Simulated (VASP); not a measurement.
Here is a VASP 6.6.1 calculation.

The input POSCAR:

```
InSb
1.0
    0.0000000000      3.2795276121      3.2795276121
    3.2795276121      0.0000000000      3.2795276121
    3.2795276121      3.2795276121      0.0000000000
In Sb
1 1
Direct
    0.0000000000      0.0000000000      0.0000000000
    0.2500000000      0.2500000000      0.2500000000
```

INCAR.step1

```
SYSTEM = InSb
ALGO = Normal
EDIFF = 1E-5
ENCUT = 550
GGA = PE
GGA_COMPAT = .False.
ISMEAR = -1
LASPH = .True.
LCHARG = .False.
LREAL = .False.
LWAVE = .True.
NBANDS = 16
NELM = 120
PREC = Accurate
SIGMA = 0.02
```

Contents of INCAR.step2:

```
SYSTEM = InSb
ALGO = Normal
EDIFF = 1E-6
ENCUT = 550
GGA_COMPAT = .False.
ISIF = 2
ISMEAR = -1
ISTART = 1
LASPH = .True.
LCHARG = .False.
LMIXTAU = .True.
LREAL = .False.
LWAVE = .False.
METAGGA = R2SCAN
NBANDS = 16
NELM = 120
PREC = Accurate
SIGMA = 0.02
```

The input KPOINTS:

```
k-points
0
Gamma
  6 6 6
  0 0 0
```

Potentials or basis: VASP PAW PBE potentials, release 64 (In_d, Sb).

Launch:

```sh
$ cat potpaw_PBE.64/In_d/POTCAR potpaw_PBE.64/Sb/POTCAR > POTCAR
$ cp INCAR.step1 INCAR
$ mpirun -np 1 vasp_std > vasp.out
$ cp INCAR.step2 INCAR
$ mpirun -np 1 vasp_std > vasp.out
```

**Question.** Predict the pressure.

**Answer.** 0.0 GPa.

**Question.** What does it give for the band gap on the k mesh?

**Answer.** 0.01 eV.

Caveat: semilocal functionals underestimate gaps, and a narrow one can read as zero; the PAW data sets were made with another functional, which shifts forces and pressure a little; spin-orbit coupling is left out, which moves the levels of the heavy elements.

**What was measured.**

“Electronic Structure and Epitaxy of CdTe Shells on InSb Nanowires”, 2021, arxiv:2111.05126 quotes, for a bulk crystal of InSb: band gap 0.24 eV.

Measured gap of InSb: 0.24 eV (quoted in “Electronic Structure and Epitaxy of CdTe Shells on InSb Nanowires”, 2021, arxiv:2111.05126). This calculation gives 0.01 eV (-0.23 eV). Spin-orbit coupling on In, Sb is left out. The value is that of r2SCAN, without temperature or zero-point motion.

Time and hardware: the r2SCAN single point behind this (2 atoms in its input) needed 65 s on one MPI rank of Intel Xeon 8481C. The host was shared with other jobs, which can slow a run.
